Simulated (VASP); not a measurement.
Input of a VASP 6.6.1 run:

File INCAR:

```
  PREC = Accurate
  ENCUT = 600
  EDIFF = 1E-6
  ISMEAR = 0
  SIGMA = 0.01
  LREAL = F
  LASPH = T
  NELM = 120
  ALGO = Normal
  ISIF = 2
  LWAVE = F
  LCHARG = F
  GGA = PE
  NBANDS = 19
  GGA_COMPAT = F
```

File KPOINTS:

```
Automatic mesh
0
Gamma
  6 6 6
```

The input POSCAR:

```
ZrO2
1.0
    0.0000000000      2.5701607216      2.5356529707
    2.5701607216      0.0000000000      2.5356529707
    2.5701607216      2.5701607216      0.0000000000
Zr O
1 2
Direct
    0.0000000000      0.0000000000      0.0000000000
    0.2500000000      0.2500000000      0.2500000000
    0.7500000000      0.7500000000      0.7500000000
```

Potentials or basis: VASP PAW PBE potentials, release 64 (Zr_sv, O).

Launch:

```bash
$ cat potpaw_PBE.64/Zr_sv/POTCAR potpaw_PBE.64/O/POTCAR > POTCAR
$ mpirun -np 1 vasp_std > vasp.out
```

Question: Predict the pressure.

Answer: -0.1 GPa.

Question: Predict the band gap on the k mesh.

Answer: 3.15 eV (least direct gap 3.65 eV).

Stress tensor (GPa, compression positive):
```
-2.03  0.00  0.00
 0.00 -2.03  0.00
 0.00  0.00  3.73
```

Caveat: the cell differs from its parent crystal (epitaxial xy strain +1.0%). A k mesh can miss the band edges.

The PBE single point behind this (3 atoms in its input) took 17 s on one MPI rank of AMD EPYC 9R45 (Zen 5). The host was shared with other jobs.
